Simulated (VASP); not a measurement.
# TaSe2 in VASP: a series of runs

The runs below take TaSe2 through single point, with PBE+D3(BJ).

Program: VASP 6.6.1. These are calculated values, not measurements. Logs are shortened: lines on timing, memory, paths and dates and some standing lists are left out, and cuts for length are marked.

## Step 1: The cell of the first run

The cell holds a slab with vacuum, 3 atoms: a = 3.421 Å, b = 3.440 Å, c = 21.328 Å, α = 90.00°, β = 90.00°, γ = 119.81°.

## Step 2: Single point, PBE+D3(BJ)

The input, INCAR:

```
SYSTEM = TaSe2
  PREC = Accurate
  ENCUT = 400
  EDIFF = 1E-6
  ISMEAR = 0
  SIGMA = 0.05
  LREAL = .False.
  LASPH = .True.
  NELM = 120
  ALGO = Normal
  ISIF = 2
  LWAVE = .False.
  LCHARG = .False.
  LDIPOL = .True.
  IDIPOL = 3
  DIPOL = 0.5 0.5 0.500
  GGA = PE
  IVDW = 12
  NBANDS = 18
  GGA_COMPAT = .False.
  NELMDL = -8
```

The input, KPOINTS:

```
Automatic mesh
0
Gamma
  11 11 1
  0 0 0
```

The input, POSCAR:

```
TaSe2
1.0
    3.4210000000      0.0000000000      0.0000000000
   -1.7105000000      2.9850000000      0.0000000000
    0.0000000000      0.0000000000     21.3283884188
Se Ta
2 1
Direct
    0.1660000000      0.3320000000      0.4219728103
    0.1660000000      0.3320000000      0.5780271897
    0.5000000000      0.0000000000      0.5000000000
```

Potentials or basis: VASP PAW PBE potentials, release 64 (Se, Ta_pv).

Command:

```
$ cat potpaw_PBE.64/Se/POTCAR potpaw_PBE.64/Ta_pv/POTCAR > POTCAR
$ mpirun -np 1 vasp_std > vasp.out
```

OUTCAR:

```text
SYSTEM = TaSe2
   PREC = Accurate
   ENCUT = 400
   EDIFF = 1E-6
   ISMEAR = 0
   LREAL = .False.
   LASPH = .True.
   NELM = 120
   ISIF = 2
   GGA = PE
   IVDW = 12
   NELMDL = -8
 IVDW          = 12

 ion  position               nearest neighbor table
   1  0.166  0.332  0.422-   3 2.58   3 2.58   3 2.60
   2  0.166  0.332  0.578-   3 2.58   3 2.58   3 2.60
   3  0.500  0.000  0.500-   1 2.58   2 2.58   1 2.58   2 2.58   1 2.60   2 2.60

  LATTYP: Found a base centered orthorhombic cell.
 ALAT       =     3.4210000000
 B/A-ratio  =     1.7451037708
 C/A-ratio  =     6.2345479155

  Lattice vectors:

 A1 = (   1.7105000000,  -2.9850000000,   0.0000000000)
 A2 = (   1.7105000000,   2.9850000000,   0.0000000000)
 A3 = (   0.0000000000,   0.0000000000,  21.3283884188)

Analysis of symmetry for initial positions (statically):
=====================================================================
 Subroutine PRICEL returns:
 Original cell was already a primitive cell.

 Routine SETGRP: Setting up the symmetry group for a
 base centered orthorhombic supercell.

 Subroutine GETGRP returns: Found  4 space group operations
 (whereof  4 operations were pure point group operations)
 out of a pool of  8 trial point group operations.

The static configuration has the point symmetry C_2v.

Analysis of symmetry for dynamics (positions and initial velocities):
=====================================================================
 Subroutine PRICEL returns:
 Original cell was already a primitive cell.

 Routine SETGRP: Setting up the symmetry group for a
 base centered orthorhombic supercell.

 Subroutine GETGRP returns: Found  4 space group operations
 (whereof  4 operations were pure point group operations)
 out of a pool of  8 trial point group operations.

The dynamic configuration has the point symmetry C_2v.

 Subroutine INISYM returns: Found  4 space group operations
 (whereof  4 operations are pure point group operations),
 and found     1 'primitive' translations

----------------------------------------------------------------------------------------

                                     Primitive cell

  volume of cell :     217.7988

  direct lattice vectors                    reciprocal lattice vectors
     3.421000000  0.000000000  0.000000000     0.292312189  0.167504188  0.000000000
    -1.710500000  2.985000000  0.000000000     0.000000000  0.335008375  0.000000000
     0.000000000  0.000000000 21.328388419     0.000000000  0.000000000  0.046885868

  length of vectors
[... 92 lines left out ...]
   POTIM  = 0.5000    time-step for ionic-motion
   TEBEG  =    0.0;   TEEND  =   0.0 temperature during run
   PSTRESS=    0.0 pullay stress
   NELECT =      23.0000    total number of electrons
   NUPDOWN=      -1.0000    fix difference up-down
   EMIN   =  10.00;   EMAX   =-10.00  energy-range for DOS
   EFERMI =   0.00;   METHOD = LEGACY
   ISMEAR =     0;   SIGMA  =   0.05  broadening in eV -4-tet -1-fermi 0-gaus
   EFERMI_NEDOS =   21; number of points for ismear=-14 and -15
   IALGO  =     38    algorithm
   IMIX   =      4    mixing-type and parameters
     AMIX     =   0.40;   BMIX     =  1.00
     AMIX_MAG =   1.60;   BMIX_MAG =  1.00
  volume/ion in A,a.u.               =      72.60       489.93
  Fermi-wavevector in a.u.,A,eV,Ry     =   0.773806  1.462282  8.146846  0.598776
  Thomas-Fermi vector in A             =   1.875729
   LORBIT       =      0    0 simple, 1 ext, 2 COOP (PROOUT), +10 PAW based schemes
   GGA     = PE    functional components
   LHFCALC =     F    Hartree Fock is set to
   AEXX    =    0.0000 exact exchange contribution
   IVDW    =    12    specifies the selected vdW correction
   LEPSILON=     F    determine dielectric tensor
   LRPA    =     F    only Hartree local field effects (RPA)
 non-spin polarized calculation
 Gauss-broadening in eV      SIGMA  =   0.05
  energy-cutoff  :      400.00
  volume of cell :      217.80
 maximum number of plane-waves:      4029
   NGX = 11   NGY = 11   NGZ = 69

 dipolmoment           0.000000      0.000000      0.000000 electrons x Angstroem

 number of electron      22.9999999 magnetization

 dipolmoment           0.000000      0.000000     -0.000000 electrons x Angstroem

 Free energy of the ion-electron system (eV)
  ---------------------------------------------------
  ext. energy  EPLUGINS =         0.00000000
  ---------------------------------------------------
  free energy    TOTEN  =       -21.23161883 eV

  energy without entropy =      -21.22664427  energy(sigma->0) =      -21.22913155

 E-fermi :  -2.5255     XC(G=0):  -3.5936

 val. band max:       -2.5429447398   @ k =  -0.4545   0.1818   0.0000
 cond. band min:      -2.5105038018   @ k =   0.1818   0.2727   0.0000
 fundamental gap:      0.0324409380
 Fermi energy:        -2.5255152074

 k-point     1 :       0.0000    0.0000    0.0000
  band No.  band energies     occupation
      1     -37.1127      2.00000
      2     -37.0342      2.00000
      3     -37.0312      2.00000
      4     -16.6432      2.00000
      5     -15.3899      2.00000
      6      -8.0319      2.00000
[... 481 lines left out ...]
      5     -14.9343      2.00000
      6      -6.9588      2.00000
[... 10 lines left out ...]
     17       3.9265      0.00000
     18       4.1893      0.00000

 [... further k-points ...]

------------------------ aborting loop because EDIFF is reached ----------------------------------------

 vacuum level on the upper side and lower side of the slab       (xc-potential included)        -0.162        -0.162

 Edisp (eV)   -0.95045

 E8    (eV) :    -0.4565

  FORCE on cell =-STRESS in cart. coord.  units (eV):
  Direction    XX          YY          ZZ          XY          YZ          ZX
  --------------------------------------------------------------------------------------
  -------------------------------------------------------------------------------------
  Total       0.65728     0.31213     0.93939     0.00000     0.00000     0.00000
  in kB       4.83509     2.29611     6.91040     0.00000     0.00000     0.00000
  external pressure =        4.68 kB  Pullay stress =        0.00 kB

 VOLUME and BASIS-vectors are now :
 -----------------------------------------------------------------------------
  energy-cutoff  :      400.00
  volume of cell :      217.80
      direct lattice vectors                 reciprocal lattice vectors
     3.421000000  0.000000000  0.000000000     0.292312189  0.167504188  0.000000000
    -1.710500000  2.985000000  0.000000000     0.000000000  0.335008375  0.000000000
     0.000000000  0.000000000 21.328388419     0.000000000  0.000000000  0.046885868

 POSITION                                       TOTAL-FORCE (eV/Angst)
 -----------------------------------------------------------------------------------
     -0.00000      0.99102      9.00000         0.000000      0.044006     -0.290714
     -0.00000      0.99102     12.32839         0.000000      0.044006      0.290714
      1.71050      0.00000     10.66419        -0.000000     -0.088011      0.000000
 -----------------------------------------------------------------------------------
    total drift:                               -0.000000     -0.000080      0.000000

  FREE ENERGIE OF THE ION-ELECTRON SYSTEM (eV)
  ---------------------------------------------------
  free  energy   TOTEN  =       -22.1820677384 eV

  energy  without entropy=      -22.1770931811  energy(sigma->0) =      -22.17958046

 vacuum level on the upper side and lower side of the slab         2.751         2.751
```

OSZICAR:

```text
N       E                     dE             d eps       ncg     rms          rms(c)
DAV:   1     0.113478501449E+03    0.11348E+03   -0.92685E+03  1592   0.775E+02
DAV:   2    -0.116815436759E+02   -0.12516E+03   -0.12296E+03  1692   0.182E+02
DAV:   3    -0.222266753649E+02   -0.10545E+02   -0.10490E+02  1868   0.518E+01
[... 16 lines left out ...]
DAV:  20    -0.212316011759E+02   -0.16855E-04   -0.32594E-07  1500   0.222E-03    0.136E-03
DAV:  21    -0.212316128684E+02   -0.11693E-04   -0.72104E-07  1360   0.283E-03    0.109E-03
DAV:  22    -0.212316147493E+02   -0.18809E-05   -0.51997E-08  1330   0.917E-04    0.194E-04
DAV:  23    -0.212316166692E+02   -0.19199E-05   -0.67872E-08  1208   0.726E-04    0.204E-04
DAV:  24    -0.212316184469E+02   -0.17777E-05   -0.43843E-08  1302   0.545E-04    0.363E-04
DAV:  25    -0.212316188309E+02   -0.38397E-06   -0.23450E-09   854   0.174E-04
   1 F= -.22182068E+02 E0= -.22179580E+02  d E =-.497456E-02
```

stdout:

```text
POSCAR found type information on POSCAR SeTa
 POSCAR found :  2 types and       3 ions
 scaLAPACK will be used
 LDA part: xc-table for (Slater+PW92), standard interpolation
 POSCAR, INCAR and KPOINTS ok, starting setup
 FFT: planning ... GRIDC
 FFT: planning ... GRID_SOFT
 FFT: planning ... GRID
 WAVECAR not read
 entering main loop
```

Run time: 2.8 min. Hardware: 1 thread of AMD EPYC (Zen 3), shared host; peak memory 0.29 GiB.

What came out:

```yaml
Free_energy: -22.1821 eV
Largest_force: 0.294 eV/Å
Band_gap_on_the_k_mesh: zero (an odd number of electrons rules out a gap without spin polarisation)
Dispersion_energy_per_atom: -0.317 eV
```

Forces in eV/Å, atoms in the order of the input:
```
Se   0.000  0.044 -0.291
Se   0.000  0.044  0.291
Ta   0.000 -0.088  0.000
```

Caveat: spin-orbit coupling is left out, which moves the levels of the heavy elements; an odd number of electrons without spin polarisation forces a metal; a magnetic or distorted state may lie lower.

## Step 3: Single point, PBE+D3(BJ)

This run uses another cell than the first one.

The input, INCAR:

```
PREC = Accurate
ENCUT = 400
EDIFF = 1E-6
ISMEAR = 0
SIGMA = 0.05
LREAL = False
LASPH = True
NELM = 120
ALGO = Normal
ISIF = 2
LWAVE = False
LCHARG = True
LDIPOL = True
IDIPOL = 3
DIPOL = 0.5 0.5 0.500
GGA = PE
IVDW = 12
LELF = True
LVHAR = True
LVACPOTAV = True
NBANDS = 18
GGA_COMPAT = False
NELMDL = -8
```

The input, KPOINTS:

```
Automatic mesh
0
Gamma
  11 11 1
```

The input, POSCAR:

```
TaSe2
1.0
    3.4377472315      0.0000000000      0.0000000000
   -1.7188736158      2.9785692768      0.0000000000
    0.0000000000      0.0000000000     21.3283884188
Se Ta
2 1
Direct
    0.1662302605      0.3324605210      0.4212808646
    0.1662302611      0.3324605222      0.5787191356
    0.4995394784     -0.0009210432      0.4999999998
```

Potentials or basis: VASP PAW PBE potentials, release 64 (Se, Ta_pv).

Command:

```
$ cat potpaw_PBE.64/Se/POTCAR potpaw_PBE.64/Ta_pv/POTCAR > POTCAR
$ mpirun -np 1 vasp_std > vasp.out
```

Run time: 2.3 min. Hardware: 1 thread of Intel Xeon 8481C, shared host; peak memory 0.32 GiB.

The run converged. Its results:

```yaml
Free_energy: -22.1884 eV
Largest_force: 0.034 eV/Å
Band_gap_on_the_k_mesh: zero (an odd number of electrons rules out a gap without spin polarisation)
Dispersion_energy_per_atom: -0.315 eV
```

Forces in eV/Å, atoms in the order of the input:
```
Se   0.000  0.000 -0.034
Se   0.000  0.000  0.034
Ta   0.000  0.000  0.000
```

Levels at points of the mesh, in eV from the Fermi level:
| k point | band 7 | band 8 | band 9 | band 10 | band 11 | band 12 | band 13 | band 14 | band 15 | band 16 |
| --- | --- | --- | --- | --- | --- | --- | --- | --- | --- | --- |
| (0.00, 0.00, 0.00) | -1.89 | -1.89 | -1.62 | -0.82 | -0.82 | 0.65 | 3.26 | 3.26 | 3.35 | 3.36 |

Caveat: spin-orbit coupling is left out, which moves the levels of the heavy elements; an odd number of electrons without spin polarisation forces a metal; a magnetic or distorted state may lie lower.

## Step 4: Single point, PBE+D3(BJ)

This run uses another cell than the first one.

The input, INCAR:

```
PREC = Accurate ; ENCUT = 400
EDIFF = 1E-6 ; ISMEAR = 0
SIGMA = 0.05 ; LREAL = False
LASPH = True ; NELM = 120
ALGO = Normal ; ISIF = 2
LWAVE = False ; LCHARG = False
LDIPOL = True ; IDIPOL = 3
DIPOL = 0.5 0.5 0.500 ; GGA = PE
IVDW = 12 ; NBANDS = 18
GGA_COMPAT = False ; NELMDL = -8
```

The input, KPOINTS:

```
Automatic mesh
0
Gamma
  9 9 1
```

The input, POSCAR:

```
TaSe2
1.0
    3.4377472315      0.0000000000      0.0000000000
   -1.7188736158      2.9785692768      0.0000000000
    0.0000000000      0.0000000000     21.3579045952
Se Ta
2 1
Direct
    0.1662302605      0.3324605210      0.4213896527
    0.1662302611      0.3324605222      0.5786103473
    0.4995394784      0.9990789568      0.4999999996
```

Potentials or basis: VASP PAW PBE potentials, release 64 (Se, Ta_pv).

Command:

```
$ cat potpaw_PBE.64/Se/POTCAR potpaw_PBE.64/Ta_pv/POTCAR > POTCAR
$ mpirun -np 1 vasp_std > vasp.out
```

OUTCAR:

```text
PREC = Accurate
   ENCUT = 400
   EDIFF = 1E-6
   ISMEAR = 0
   LREAL = False
   LASPH = True
   NELM = 120
   ISIF = 2
   GGA = PE
   IVDW = 12
   NELMDL = -8
 IVDW          = 12

 ion  position               nearest neighbor table
   1  0.166  0.332  0.421-   3 2.60   3 2.60   3 2.60
   2  0.166  0.332  0.579-   3 2.60   3 2.60   3 2.60
   3  0.500  0.999  0.500-   1 2.60   1 2.60   2 2.60   2 2.60   1 2.60   2 2.60

  LATTYP: Found a base centered orthorhombic cell.
 ALAT       =     3.4377472315
 B/A-ratio  =     1.7328611304
 C/A-ratio  =     6.2127617759

  Lattice vectors:

 A1 = (   1.7188736158,  -2.9785692768,   0.0000000000)
[... 703 lines left out ...]
  --------------------------------------------------------------------------------------
  -------------------------------------------------------------------------------------
  Total       0.09110     0.07302     0.01360    -0.00000     0.00000     0.00000
  in kB       0.66740     0.53497     0.09963    -0.00000     0.00000     0.00000
  external pressure =        0.43 kB  Pullay stress =        0.00 kB

 VOLUME and BASIS-vectors are now :
 -----------------------------------------------------------------------------
  energy-cutoff  :      400.00
  volume of cell :      218.70
      direct lattice vectors                 reciprocal lattice vectors
     3.437747231  0.000000000  0.000000000     0.290888170  0.167865829  0.000000000
    -1.718873616  2.978569277  0.000000000     0.000000000  0.335731657  0.000000000
     0.000000000  0.000000000 21.357904595     0.000000000  0.000000000  0.046821073

 POSITION                                       TOTAL-FORCE (eV/Angst)
 -----------------------------------------------------------------------------------
     -0.00000      0.99026      9.00000        -0.000000      0.000391     -0.012712
     -0.00000      0.99026     12.35790        -0.000000      0.000391      0.012712
     -0.00000      2.97583     10.67895         0.000000     -0.000782      0.000000
 -----------------------------------------------------------------------------------
    total drift:                               -0.000000     -0.000077      0.000008

  FREE ENERGIE OF THE ION-ELECTRON SYSTEM (eV)
  ---------------------------------------------------
  free  energy   TOTEN  =       -22.1873558480 eV

  energy  without entropy=      -22.1828315416  energy(sigma->0) =      -22.18509369

 vacuum level on the upper side and lower side of the slab         2.730         2.730
```

OSZICAR:

```text
N       E                     dE             d eps       ncg     rms          rms(c)
DAV:   1     0.115781249867E+03    0.11578E+03   -0.92090E+03  1100   0.771E+02
DAV:   2    -0.111864452744E+02   -0.12697E+03   -0.12488E+03  1186   0.179E+02
DAV:   3    -0.222440130858E+02   -0.11058E+02   -0.10964E+02  1290   0.528E+01
[... 17 lines left out ...]
DAV:  21    -0.212426074442E+02   -0.13701E-04   -0.87595E-07   954   0.270E-03    0.115E-03
DAV:  22    -0.212426089201E+02   -0.14759E-05   -0.38267E-08   856   0.893E-04    0.200E-04
DAV:  23    -0.212426113479E+02   -0.24278E-05   -0.10221E-07   842   0.839E-04    0.349E-04
DAV:  24    -0.212426127773E+02   -0.14295E-05   -0.30359E-08   844   0.501E-04    0.478E-04
DAV:  25    -0.212426134074E+02   -0.63012E-06   -0.70626E-09   660   0.286E-04
   1 F= -.22187356E+02 E0= -.22185094E+02  d E =-.452431E-02
```

stdout:

```text
POSCAR found type information on POSCAR SeTa
 POSCAR found :  2 types and       3 ions
 scaLAPACK will be used
 LDA part: xc-table for (Slater+PW92), standard interpolation
 POSCAR, INCAR and KPOINTS ok, starting setup
 FFT: planning ... GRIDC
 FFT: planning ... GRID_SOFT
 FFT: planning ... GRID
 WAVECAR not read
 entering main loop
```

Wall time 79 s (1 thread of Intel Xeon 8481C, shared host); peak memory 0.29 GiB.

Results:

```yaml
Free_energy: -22.1874 eV
Largest_force: 0.013 eV/Å
Band_gap_on_the_k_mesh: zero (an odd number of electrons rules out a gap without spin polarisation)
Dispersion_energy_per_atom: -0.315 eV
```

Forces in eV/Å, atoms in the order of the input:
```
Se   0.000  0.000 -0.013
Se   0.000  0.000  0.013
Ta   0.000 -0.001  0.000
```

Levels at points of the mesh, in eV from the Fermi level:
| k point | band 8 | band 9 | band 10 | band 11 | band 12 | band 13 | band 14 | band 15 |
| --- | --- | --- | --- | --- | --- | --- | --- | --- |
| (0.00, 0.00, 0.00) | -1.89 | -1.63 | -0.83 | -0.83 | 0.64 | 3.25 | 3.25 | 3.35 |

Caveat: spin-orbit coupling is left out, which moves the levels of the heavy elements; an odd number of electrons without spin polarisation forces a metal; a magnetic or distorted state may lie lower.

## Step 5: Overview

```tsv
cell	k mesh	gap on the mesh (eV)	largest force (eV/Å)
a = 3.421, b = 3.440, c = 21.328 Å, angles 90.0, 90.0, 119.8°, 3 atoms, atomic positions A	11 × 11 × 1	none	0.29
a = 3.438, b = 3.439, c = 21.328 Å, angles 90.0, 90.0, 120.0°, 3 atoms, atomic positions B	11 × 11 × 1	none	0.03
a = 3.438, b = 3.439, c = 21.358 Å, angles 90.0, 90.0, 120.0°, 3 atoms, atomic positions B	9 × 9 × 1	none	0.01
```

Alike in all rows: task single point; level PBE+D3(BJ); potentials or basis VASP PAW PBE potentials, release 64 (Se, Ta_pv); no spin polarisation; cutoff (eV) 400; smearing gaussian 0.05 eV.

Caveats: spin-orbit coupling is left out, which moves the levels of the heavy elements; an odd number of electrons without spin polarisation forces a metal; a magnetic or distorted state may lie lower.

Total energies depend on the potentials used, so only differences within one code and one set of settings carry meaning.

The gap in the log of VASP goes by the Fermi energy; the results here count the filled bands.